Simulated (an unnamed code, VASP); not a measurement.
One calculation of SiO2, two programs

```
CELL_PARAMETERS angstrom
4.15486 0.00000 0.00000
0.00000 4.15486 0.00000
0.00000 0.00000 2.66143
ATOMIC_POSITIONS crystal
Si 0.50000 0.50000 0.50000
Si 0.00000 0.00000 0.00000
O 0.69444 0.72235 0.86924
O 0.19444 0.80556 0.50000
O 0.30556 0.30556 0.00000
O 0.80556 0.19444 0.50000
```

Alike in both runs: task single point; functional LDA; k mesh 6 × 6 × 8; occupations gaussian, width 0.05 eV; no spin polarisation.

```csv
,VASP,unnamed code
version,VASP 6.6.1,unnamed code
potentials or method,"VASP PAW LDA potentials, release 64 (Si, O), cutoff 600 eV","scalar-relativistic, plane waves, PAW"
valence electrons in the cell,32,32
```

The unnamed code gave:

| Quantity | Value |
| --- | --- |
| gap on the k mesh at the Fermi level (eV) | 5.14 |
| least direct gap on the mesh (eV) | 5.14 |
| pressure (GPa) | 7.2 |
| traceless stress, the component that is largest in VASP (GPa) | 5.84 |
| rms of the force components (eV/Å) | 1.597 |

**Question.** What did VASP give for the same quantities?

**Answer.** gap on the k mesh at the Fermi level (eV): 5.14; least direct gap on the mesh (eV): 5.14; pressure (GPa): 7.8; traceless stress, the component that is largest in VASP (GPa): 5.91; rms of the force components (eV/Å): 1.619.

The unnamed code warns that its potentials were made for another functional, while VASP's fit it. LDA's correlation is that of Perdew and Zunger in VASP and of Perdew and Wang (1992) in the unnamed code. Atom by atom the forces differ by 0.032 eV/Å (rms over components).

Cost of the runs:

|  | VASP | unnamed code |
| --- | --- | --- |
| wall time | not given | 19 s |
| run on | 1 core | 2 threads |
| processor | Intel Xeon 8259CL | Arm Neoverse N1 |
| launch command | `mpirun -np 1 vasp_std > vasp.out` | `dft run input.yaml --threads 2 --pin off --max-ram 4096MiB --backend cpu --events-out ev --progress --plain --runs-dir out` |

Each run was timed once on a host shared with other jobs, which can slow it. A run may also have computed things that aren't shown. The unnamed code was a development build. These times show the scale of the cost.
